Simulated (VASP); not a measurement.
## FeNi2GeS4: single point with revPBE

FeNi2GeS4:

```xyz
8
Lattice="0.0000 5.3009 0.0000 5.3009 0.0000 0.0000 2.6505 2.6505 -5.2312" Properties=species:S:1:pos:R:3 pbc="T T T"
Ni    2.6505    5.3009   -2.6156
Ni    5.3009    2.6505   -2.6156
Fe    0.0000    0.0000    0.0000
Ge    2.6505    2.6505    0.0000
S     1.3729    1.3729   -1.3026
S     4.0234    6.5784   -3.9287
S     3.9280    3.9280   -1.3026
S     6.5784    4.0234   -3.9287
```

| Property | Result |
| --- | --- |
| Program | VASP 6.6.1 |
| Task | single point |
| Functional | revPBE |
| Potentials or basis | VASP PAW PBE potentials, release 64 (Ni, Fe, Ge_d, S) |
| Cutoff | 520 eV |
| k mesh | 5 × 5 × 5 |
| Occupations | fermi-dirac, width 0.1 eV |
| Spin | no spin polarisation |
| Dipole correction | no |
| Further INCAR settings | ALGO = Normal; EDIFF = 1e-06; NBANDS = 43 |

```yaml
Pressure: -3.2 GPa
Largest_force: 1.855 eV/Å
Band_gap_on_the_k_mesh: zero (band 33 reaches 5.51 eV, above the bottom of band 34 at 5.23 eV)
```

Forces on the atoms (eV/Å):
```
Ni   0.000  0.000  0.000
Ni   0.000  0.000  0.000
Fe   0.000  0.000  0.000
Ge   0.000  0.000  0.000
S   -1.238 -1.238 -0.613
S   -1.238  1.238  0.613
S    1.238  1.238 -0.613
S    1.238 -1.238  0.613
```

Stress tensor (GPa, compression positive):
```
-3.49  0.00  0.00
 0.00 -3.49  0.00
 0.00  0.00 -2.70
```

Levels at points of the mesh, in eV from the Fermi level:
| k point | band 29 | band 30 | band 31 | band 32 | band 33 | band 34 | band 35 | band 36 | band 37 | band 38 |
| --- | --- | --- | --- | --- | --- | --- | --- | --- | --- | --- |
| (0.00, 0.00, 0.00) | -0.88 | -0.76 | -0.46 | -0.46 | -0.23 | 0.89 | 0.89 | 0.94 | 1.26 | 2.58 |

Wall time 3.2 min on 1 thread of Intel Xeon 6975P-C, on a shared host, peak memory 0.33 GiB.

Caveat: the PAW data sets were made with another functional, which shifts forces and pressure a little; the run has no spin polarisation. With open d or f shells a metallic result of revPBE can be an artefact of self-interaction; +U or a hybrid may open a gap.
